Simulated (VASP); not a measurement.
# Si2Mo in VASP: further runs, part 3 of 3

VASP 6.6.1. The steps go on from the part before.

### 4 Electric field gradients, PBEsol (12.61 Å³/atom)

This run uses another cell than the first one, of 12.61 Å³/atom.

File INCAR:

```
PREC = Accurate
ENCUT = 520
EDIFF = 1E-8
ISMEAR = -1
SIGMA = 0.03
LREAL = F
LASPH = T
NELM = 80
ALGO = Normal
ISIF = 2
LWAVE = F
LCHARG = F
GGA = PS
LEFG = T
ISYM = 0
NBANDS = 18
```

File KPOINTS:

```
Automatic mesh
0
Gamma
  12 12 16
```

File POSCAR:

```
Si2Mo
1.0
   -1.5673377739      1.5673377739      3.8502632003
    1.5673377739     -1.5673377739      3.8502632003
    1.5673377739      1.5673377739     -3.8502632003
Si Mo
2 1
Direct
    0.3330000000      0.3330000000      0.0000000000
    0.6670000000      0.6670000000      0.0000000000
    0.0000000000      0.0000000000      0.0000000000
```

Potentials or basis: VASP PAW PBE potentials, release 64 (Si, Mo_sv).

Command:

```sh
> cat potpaw_PBE.64/Si/POTCAR potpaw_PBE.64/Mo_sv/POTCAR > POTCAR
> mpirun -np 1 vasp_std > vasp.out
```

OUTCAR:

```text
PREC = Accurate
   ENCUT = 520
   EDIFF = 1E-8
   ISMEAR = -1
   LREAL = F
   LASPH = T
   NELM = 80
   ISIF = 2
   GGA = PS
   ISYM = 0

 ion  position               nearest neighbor table
   1  0.333  0.333  0.000-   2 2.56   2 2.56   2 2.56   2 2.56   3 2.56   3 2.56   3 2.56   3 2.56
                             3 2.56   2 2.57
   2  0.667  0.667  0.000-   1 2.56   1 2.56   1 2.56   1 2.56   3 2.56   3 2.56   3 2.56   3 2.56
                             3 2.56   1 2.57
   3  0.000  0.000  0.000-   2 2.56   1 2.56   2 2.56   1 2.56   2 2.56   1 2.56   1 2.56   2 2.56
                             1 2.56   2 2.56

IMPORTANT INFORMATION: All symmetrisations will be switched off!
NOSYMM: (Re-)initialisation of all symmetry stuff for point group C_1.

----------------------------------------------------------------------------------------

                                     Primitive cell

  volume of cell :      37.8334

  direct lattice vectors                    reciprocal lattice vectors
    -1.567337774  1.567337774  3.850263200     0.000000000  0.319012282  0.129861252
     1.567337774 -1.567337774  3.850263200     0.319012282  0.000000000  0.129861252
     1.567337774  1.567337774 -3.850263200     0.319012282  0.319012282  0.000000000

  length of vectors
     4.442704369  4.442704369  4.442704369     0.344431097  0.344431097  0.451151496

  position of ions in fractional coordinates (direct lattice)
     0.333000000  0.333000000  0.000000000
     0.667000000  0.667000000  0.000000000
     0.000000000  0.000000000  0.000000000

  ion indices of the primitive-cell ions
   primitive index   ion index
                 1           1
                 2           2
                 3           3

----------------------------------------------------------------------------------------

 KPOINTS: Automatic mesh

Automatic generation of k-mesh.
 Grid dimensions read from file:
 generate k-points for:   12   12   16

 Generating k-lattice:

  Cartesian coordinates                     Fractional coordinates (reciprocal lattice)
     0.000000000  0.026584357  0.010821771     0.083333333 -0.000000000  0.000000000
     0.026584357  0.000000000  0.010821771    -0.000000000  0.083333333  0.000000000
     0.019938268  0.019938268  0.000000000     0.000000000  0.000000000  0.062500000

  Length of vectors
     0.028702591  0.028702591  0.028196968

  Shift w.r.t. Gamma in fractional coordinates (k-lattice)
     0.000000000  0.000000000  0.000000000

 -----------------------------------------------------------------------------
|                                                                             |
|           W    W    AA    RRRRR   N    N  II  N    N   GGGG   !!!           |
|           W    W   A  A   R    R  NN   N  II  NN   N  G    G  !!!           |
|           W    W  A    A  R    R  N N  N  II  N N  N  G       !!!           |
|           W WW W  AAAAAA  RRRRR   N  N N  II  N  N N  G  GGG   !            |
|           WW  WW  A    A  R   R   N   NN  II  N   NN  G    G                |
|           W    W  A    A  R    R  N    N  II  N    N   GGGG   !!!           |
|                                                                             |
|     Your reciprocal lattice and k-lattice belong to different lattice       |
[... 78 lines left out ...]
   EFERMI_NEDOS =   21; number of points for ismear=-14 and -15
   IALGO  =     38    algorithm
   IMIX   =      4    mixing-type and parameters
     AMIX     =   0.40;   BMIX     =  1.00
     AMIX_MAG =   1.60;   BMIX_MAG =  1.00
  volume/ion in A,a.u.               =      12.61        85.10
  Fermi-wavevector in a.u.,A,eV,Ry     =   1.366440  2.582197 25.404225  1.867158
  Thomas-Fermi vector in A             =   2.492580
   LORBIT       =      0    0 simple, 1 ext, 2 COOP (PROOUT), +10 PAW based schemes
   GGA     = PS    functional components
   LHFCALC =     F    Hartree Fock is set to
   AEXX    =    0.0000 exact exchange contribution
   IVDW    =     0    specifies the selected vdW correction
   LEPSILON=     F    determine dielectric tensor
   LRPA    =     F    only Hartree local field effects (RPA)
 non-spin polarized calculation
  energy-cutoff  :      520.00
  volume of cell :       37.83
 maximum number of plane-waves:      1039
 NGX is ok and might be reduce to    36

 number of electron      22.0000000 magnetization

 Free energy of the ion-electron system (eV)
  ---------------------------------------------------
  ext. energy  EPLUGINS =         0.00000000
  ---------------------------------------------------
  free energy    TOTEN  =       -24.99950068 eV

  energy without entropy =      -24.99885516  energy(sigma->0) =      -24.99917792

 E-fermi :  13.1533     XC(G=0): -12.8060

 val. band max:       13.1519048105   @ k =   0.5000   0.4167   0.3750
 cond. band min:      13.1842008576   @ k =   0.0000   0.0833  -0.0000
 fundamental gap:      0.0322960471
 Fermi energy:        13.1533263419

 k-point     1 :       0.0000    0.0000    0.0000
  band No.  band energies     occupation
      1     -47.4240      2.00000
      2     -21.6680      2.00000
      3     -21.5291      2.00000
      4     -21.5282      2.00000
      5      -0.8081      2.00000
      6       6.3835      2.00000
[... 481 lines left out ...]
      5       1.8232      2.00000
      6       5.1829      2.00000
[... 10 lines left out ...]
     17      20.9310      0.00000
     18      22.0435      0.00000

 [... further k-points ...]

------------------------ aborting loop because EDIFF is reached ----------------------------------------

  FORCE on cell =-STRESS in cart. coord.  units (eV):
  Direction    XX          YY          ZZ          XY          YZ          ZX
  --------------------------------------------------------------------------------------
  -------------------------------------------------------------------------------------
  Total        2.9361518      2.9361518      3.1091243      0.0063102     -0.0019500     -0.0019500
  in kB      124.3407495    124.3407471    131.6658243      0.2672242     -0.0825795     -0.0825801
  external PRESSURE =     126.7824403 kB  Pullay stress =       0.0000000 kB

 VOLUME and BASIS-vectors are now :
 -----------------------------------------------------------------------------
  energy-cutoff  :      520.00
  volume of cell :       37.83
      direct lattice vectors                 reciprocal lattice vectors
    -1.567337774  1.567337774  3.850263200     0.000000000  0.319012282  0.129861252
     1.567337774 -1.567337774  3.850263200     0.319012282  0.000000000  0.129861252
     1.567337774  1.567337774 -3.850263200     0.319012282  0.319012282  0.000000000

 POSITION                                       TOTAL-FORCE (eV/Angst)
 -----------------------------------------------------------------------------------
      0.00000      0.00000      2.56428         0.000789      0.000789      0.226930
      0.00000      0.00000      5.13625        -0.000789     -0.000789     -0.226930
      0.00000      0.00000      0.00000         0.000000     -0.000000     -0.000000
 -----------------------------------------------------------------------------------
    total drift:                                0.000000     -0.000000     -0.000000

  FREE ENERGIE OF THE ION-ELECTRON SYSTEM (eV)
  ---------------------------------------------------
  free  energy   TOTEN  =       -24.9995006778 eV

  energy  without entropy=      -24.9988551578  energy(sigma->0) =      -24.99917792

 Electric field gradients (V/A^2)
---------------------------------------------------------------------
 ion       V_xx      V_yy      V_zz      V_xy      V_xz      V_yz
---------------------------------------------------------------------
   1       6.857     6.857   -13.714    -0.003     0.001     0.001
   2       6.857     6.857   -13.714    -0.003     0.001     0.001
   3      33.464    33.464   -66.929    -0.250    -0.051    -0.051
---------------------------------------------------------------------

 Electric field gradients after diagonalization (V/A^2)
 (convention: |V_zz| > |V_xx| > |V_yy|)
----------------------------------------------------------------------
 ion       V_xx      V_yy      V_zz     asymmetry (V_yy - V_xx)/ V_zz
----------------------------------------------------------------------
   1       6.860     6.854   -13.714       0.000
   2       6.860     6.854   -13.714       0.000
   3      33.714    33.215   -66.929       0.007
----------------------------------------------------------------------

           NMR quadrupolar parameters

 Cq : quadrupolar parameter    Cq=e*Q*V_zz/h
 eta: asymmetry parameters     (V_yy - V_xx)/ V_zz
 Q  : nuclear electric quadrupole moment in mb (millibarn)
----------------------------------------------------------------------
 ion       Cq(MHz)       eta       Q (mb)
----------------------------------------------------------------------
   1      -0.033       0.000       1.000
   2      -0.033       0.000       1.000
   3      -0.162       0.007       1.000
----------------------------------------------------------------------
```

OSZICAR:

```text
N       E                     dE             d eps       ncg     rms          rms(c)
DAV:   1     0.120633547110E+03    0.12063E+03   -0.11351E+04 41656   0.117E+03
DAV:   2    -0.228539373419E+02   -0.14349E+03   -0.14052E+03 49574   0.302E+02
DAV:   3    -0.259131265801E+02   -0.30592E+01   -0.30320E+01 51658   0.393E+01
DAV:   4    -0.259294868420E+02   -0.16360E-01   -0.16347E-01 49372   0.313E+00
DAV:   5    -0.259295900253E+02   -0.10318E-03   -0.10318E-03 48614   0.262E-01    0.258E+01
DAV:   6    -0.251492197543E+02    0.78037E+00   -0.50028E+00 44068   0.152E+01    0.610E+00
DAV:   7    -0.250379266815E+02    0.11129E+00   -0.65899E-01 43456   0.502E+00    0.526E+00
DAV:   8    -0.250004625351E+02    0.37464E-01   -0.92213E-02 45088   0.227E+00    0.431E-01
DAV:   9    -0.249996181561E+02    0.84438E-03   -0.16129E-03 48978   0.332E-01    0.230E-01
DAV:  10    -0.249995119709E+02    0.10619E-03   -0.39932E-04 46774   0.170E-01    0.593E-02
DAV:  11    -0.249995023039E+02    0.96670E-05   -0.10244E-04 45706   0.754E-02    0.277E-02
DAV:  12    -0.249995015802E+02    0.72369E-06   -0.16001E-05 44718   0.281E-02    0.114E-02
DAV:  13    -0.249995007479E+02    0.83238E-06   -0.19952E-06 44612   0.115E-02    0.222E-03
DAV:  14    -0.249995006947E+02    0.53132E-07   -0.35247E-08 49830   0.139E-03    0.298E-04
DAV:  15    -0.249995006797E+02    0.15066E-07   -0.12813E-09 23562   0.297E-04    0.209E-04
DAV:  16    -0.249995006778E+02    0.19136E-08   -0.16833E-10 22614   0.110E-04
   1 F= -.24999501E+02 E0= -.24999178E+02  d E =-.645520E-03
```

Run time: 29 min. Hardware: 1 thread of Oxide Virtual Turin-like, shared host; peak memory 0.77 GiB.

What came out:

```yaml
Free_energy: -24.9995 eV
Pressure: 12.7 GPa
Largest_force: 0.227 eV/Å
Band_gap_on_the_k_mesh: zero (bands 11 and 12 overlap by 1.03 eV)
Largest_electric_field_gradient_by_atom: Si -13.7; Mo -66.9 V/Å²
```

Forces on the atoms (eV/Å):
```
Si   0.001  0.001  0.227
Si  -0.001 -0.001 -0.227
Mo   0.000  0.000  0.000
```

Levels at points of the mesh, in eV from the Fermi level:
| k point | band 8 | band 9 | band 10 | band 11 | band 12 | band 13 | band 14 | band 15 |
| --- | --- | --- | --- | --- | --- | --- | --- | --- |
| (0.00, 0.00, 0.00) | -3.38 | -2.85 | -2.85 | 0.43 | 2.83 | 3.47 | 3.81 | 3.81 |
| (0.50, 0.00, 0.00) | -4.66 | -2.87 | -2.71 | -0.62 | 2.46 | 3.13 | 4.39 | 4.52 |
| (0.00, 0.50, 0.00) | -4.66 | -2.87 | -2.71 | -0.62 | 2.46 | 3.13 | 4.39 | 4.52 |
| (0.50, 0.50, 0.00) | -5.24 | -4.76 | -3.35 | -1.15 | 2.52 | 2.99 | 3.26 | 3.44 |
| (0.00, 0.00, 0.50) | -5.24 | -4.76 | -3.35 | -1.15 | 2.52 | 2.99 | 3.26 | 3.44 |
| (0.50, 0.00, 0.50) | -4.66 | -2.87 | -2.71 | -0.62 | 2.46 | 3.13 | 4.39 | 4.52 |
| (0.00, 0.50, 0.50) | -4.66 | -2.87 | -2.71 | -0.62 | 2.46 | 3.13 | 4.39 | 4.52 |
| (0.50, 0.50, 0.50) | -2.51 | -0.66 | -0.66 | -0.52 | -0.52 | 0.58 | 4.88 | 5.90 |

Electric field gradients, principal values (V/Å²):
```
atom   least  middle  greatest (by size)
1 Si   6.854   6.860             -13.714
2 Si   6.854   6.860             -13.714
3 Mo  33.215  33.714             -66.929
```

Caveat: the cell stands under pressure; without QUAD_EFG the Cq values of the log hold for a quadrupole moment of 1 mb, not for the nuclei; the PAW data sets were made with another functional, which shifts forces and pressure a little.

### 5 Summary

| cell | gap on the mesh (eV) | pressure (GPa) | largest force (eV/Å) |
| --- | --- | --- | --- |
| a = 4.530, b = 4.530, c = 4.513 Å, angles 138.6, 138.6, 59.6°, 3 atoms | none | -2.3 | 0.32 |
| a = 4.520 Å, angles 138.7, 138.7, 59.9°, 3 atoms | none | -0.2 | 0.31 |
| a = 4.443 Å, angles 138.7, 138.7, 59.9°, 3 atoms | none | 12.7 | 0.23 |

Alike in all rows: task electric field gradients; level PBEsol; potentials or basis VASP PAW PBE potentials, release 64 (Si, Mo_sv); no spin polarisation; k mesh 12 × 12 × 16; cutoff (eV) 520; smearing fermi-dirac 0.03 eV.

Caveats: the PAW data sets were made with another functional, which shifts forces and pressure a little; the cell stands under pressure (at least some runs).

Total energies depend on the potentials used, so only differences within one code and one set of settings carry meaning.

The gap in the log of VASP goes by the Fermi energy; the results here count the filled bands.